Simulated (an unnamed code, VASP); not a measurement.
One calculation of P, two programs

File INCAR:

```
PREC = Accurate
ENCUT = 520
EDIFF = 1E-7
ISMEAR = 0
SIGMA = 0.01
LREAL = F
LASPH = T
NELM = 80
ALGO = Normal
ISIF = 2
LWAVE = F
LCHARG = F
LDIPOL = T
IDIPOL = 3
DIPOL = 0.5 0.5 0.500
NBANDS = 30
```

Contents of KPOINTS:

```
regular mesh
0
Gamma
  12 9 1
```

File POSCAR:

```
P
1.0
    3.3136000000      0.0000000000      0.0000000000
    0.0000000000      4.3763000000      0.0000000000
    0.0000000000      0.0000000000     23.3698060800
P
8
Direct
    0.0000000000      0.0805600000      0.4334997922
    0.0000000000      0.9194400000      0.3423220532
    0.5000000000      0.5805600000      0.3423220532
    0.5000000000      0.4194400000      0.4334997922
    0.5000000000      0.0805600000      0.6576779468
    0.5000000000      0.9194400000      0.5665002078
    0.0000000000      0.5805600000      0.5665002078
    0.0000000000      0.4194400000      0.6576779468
```

Input for the unnamed code:

```yaml
crystal:
  lattice:
    - [3.3136, 0.0, 0.0]
    - [0.0, 4.3763, 0.0]
    - [0.0, 0.0, 23.36980608]
  atoms:
    - { symbol: P, position: [0.0, 0.08056, 0.4334997922] }
    - { symbol: P, position: [0.0, 0.91944, 0.3423220532] }
    - { symbol: P, position: [0.5, 0.58056, 0.3423220532] }
    - { symbol: P, position: [0.5, 0.41944, 0.4334997922] }
    - { symbol: P, position: [0.5, 0.08056, 0.6576779468] }
    - { symbol: P, position: [0.5, 0.91944, 0.5665002078] }
    - { symbol: P, position: [0.0, 0.58056, 0.5665002078] }
    - { symbol: P, position: [0.0, 0.41944, 0.6576779468] }
  periodic: [true, true, false]
scf:
  occupations: { method: gaussian, width: 0.01 }
  n_extra_bands: 6
output:
  eigenvalues: true
  eigenstates: { kpoints: [[0.0, 0.0, 0.0]], top_band: c7, e_range: [-3.5, 4] }
  write_density: true
  write_potential: true
  elf: true
  volumetric_format: npy
kpoints:
  mp_grid: { grid: [12, 9, 1] }
hamiltonian:
  xc: lda
```

Alike in both runs: task single point; functional LDA; k mesh 12 × 9 × 1; occupations gaussian, width 0.01 eV; no spin polarisation.

```csv
,VASP,unnamed code
version,VASP 6.6.1,unnamed code
potentials or method,"VASP PAW LDA potentials, release 64 (P)","scalar-relativistic, plane waves, PAW"
plane-wave cutoff (eV),520,420
valence electrons in the cell,40,40
```

```csv
,VASP,unnamed code,unnamed code less VASP
gap on the k mesh at the Fermi level (eV),0.18,0.17,-0.011
least direct gap on the mesh (eV),0.18,0.17,-0.011
```

LDA's correlation is that of Perdew and Zunger in VASP and of Perdew and Wang (1992) in the unnamed code. The unnamed code's warnings: slab cell height set, xc potential rough in thin density.

How long it took:

|  | unnamed code | VASP |
| --- | --- | --- |
| wall time | 10 s | not given |
| run on | 8 threads | 1 core |
| processor | Arm Neoverse V1 | Intel Xeon Platinum 8488C (Sapphire Rapids) |
| launch command | `dft run input.yaml --threads 8 --pin off --max-ram 24576MiB --backend cpu --events-out ev --progress --plain --runs-dir out` | `mpirun -np 1 vasp_std > vasp.out` |

Each run was timed once on a host shared with other jobs, which can slow it. A run may also have computed things that aren't shown. The unnamed code was a development build.
